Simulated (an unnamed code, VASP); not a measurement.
**One calculation of CdSe, two programs**

INCAR

```
PREC = Accurate ; ENCUT = 600
EDIFF = 1E-6 ; ISMEAR = 0
SIGMA = 0.01 ; LREAL = False
LASPH = True ; NELM = 100
ALGO = Normal ; ISIF = 3
LWAVE = False ; LCHARG = False
GGA = CA ; IBRION = 2
NSW = 80 ; EDIFFG = -0.001
```

The input KPOINTS:

```
regular mesh
0
Gamma
  12 12 6
```

The input POSCAR:

```
CdSe
1.0
    4.2469054992      0.0000000000      0.0000000000
   -2.1234527496      3.6779280498      0.0000000000
    0.0000000000      0.0000000000      6.9424117825
Cd Se
2 2
Direct
    0.3333333333      0.6666666667      0.0048635331
    0.6666666667      0.3333333333      0.5048635331
    0.3333333333      0.6666666667      0.3801364669
    0.6666666667      0.3333333333      0.8801364669
```

Input for the unnamed code:

```yaml
crystal:
  lattice:
    - [4.2469054992, 0.0, 0.0]
    - [-2.1234527496, 3.6779280498, 0.0]
    - [0.0, 0.0, 6.9424117825]
  atoms:
    - { symbol: Cd, position: [0.3333333333, 0.6666666667, 0.0048635331] }
    - { symbol: Cd, position: [0.6666666667, 0.3333333333, 0.5048635331] }
    - { symbol: Se, position: [0.3333333333, 0.6666666667, 0.3801364669] }
    - { symbol: Se, position: [0.6666666667, 0.3333333333, 0.8801364669] }
basis:
  ecutwfc: 420
kpoints:
  mp_grid: { grid: [12, 12, 6] }
hamiltonian:
  xc: lda
scf:
  occupations: { method: fixed }
output:
  forces: true
  stress: true
  eigenvalues: true
relax:
  adjacent_minimum: "off"
  f_tol: 0.001
  max_steps: 60
  cell: { stress_tol: 0.01 }
```

Alike in both runs: task relaxation of cell and atoms; functional LDA; k mesh 12 × 12 × 6; no spin polarisation.

```csv
,VASP,unnamed code
version,VASP 6.6.1,unnamed code
potentials or method,"VASP PAW LDA potentials, release 64 (Cd, Se)","scalar-relativistic, plane waves, PAW"
plane-wave cutoff (eV),600,420
occupations,"gaussian, width 0.01 eV",fixed
valence electrons in the cell,36,72
```

VASP gave:

| Quantity | Value |
| --- | --- |
| gap on the k mesh at the Fermi level, each at its own relaxed structure (eV) | 0.48 |
| relaxed volume (Å³/atom) | 27.32 |
| relaxed length of the cell vector where the two differ most in proportion (Å) | 6.960 |

Q: Which values does the unnamed code return?

A: gap on the k mesh at the Fermi level, each at its own relaxed structure (eV): 0.46; relaxed volume (Å³/atom): 27.11; relaxed length of the cell vector where the two differ most in proportion (Å): 6.942.

LDA's correlation is that of Perdew and Zunger in VASP and of Perdew and Wang (1992) in the unnamed code. VASP's potentials hold 36 valence electrons a cell and the unnamed code's 72, so a difference there can come from the potentials and not from the codes.

Time and hardware:

- unnamed code: 177 s of wall time on 1 thread of an Intel Xeon at 2.5 GHz (Skylake/Cascade Lake), started by `dft run input.yaml --threads 1 --pin off --max-ram 3072MiB --backend cpu --events-out ev --progress --plain --runs-dir out`.

Each run was timed once on a shared host, so it is rough. The unnamed code's time covers its whole relaxation, of 3 steps. The unnamed code was a development build. These times show the scale of the cost.
